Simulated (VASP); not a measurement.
Sc, 2 atoms in the cell. The structure is hexagonal, space group P6_3/mmc (No. 194). Conventional cell: a = 3.309 Å, b = 3.309 Å, c = 5.273 Å, α = 90.00°, β = 90.00°, γ = 120.00°. Within 4.3 Å of Sc (site symmetry -6m2) lie 12 Sc at 3.26 to 3.31 Å. 

| Quantity | Value |
| --- | --- |
| Program | VASP 6.6.1 |
| Task | single point |
| Functional | PBE |
| Potentials or basis | VASP PAW PBE potentials, release 64 (Sc_sv) |
| Cutoff | 500 eV |
| k mesh | 9 × 9 × 5 |
| Occupations | methfessel-paxton, width 0.05 eV |
| Spin | no spin polarisation |
| Dipole correction | no |
| Further INCAR settings | ALGO = Normal; EDIFF = 1e-06; NBANDS = 18 |

Potentials or basis: VASP PAW PBE potentials, release 64 (Sc_sv).

Command:

```bash
$ cat potpaw_PBE.64/Sc_sv/POTCAR > POTCAR
$ mpirun -np 1 vasp_std > vasp.out
```

Hardware: 1 thread of Intel Xeon 8481C, on a shared host.

**Question.** How long does it take, and how much memory?

**Answer.** It took 36 s on 1 thread of Intel Xeon 8481C, with other jobs on the host, peak memory 0.17 GiB. Counts: scf iterations 13, k points 36.
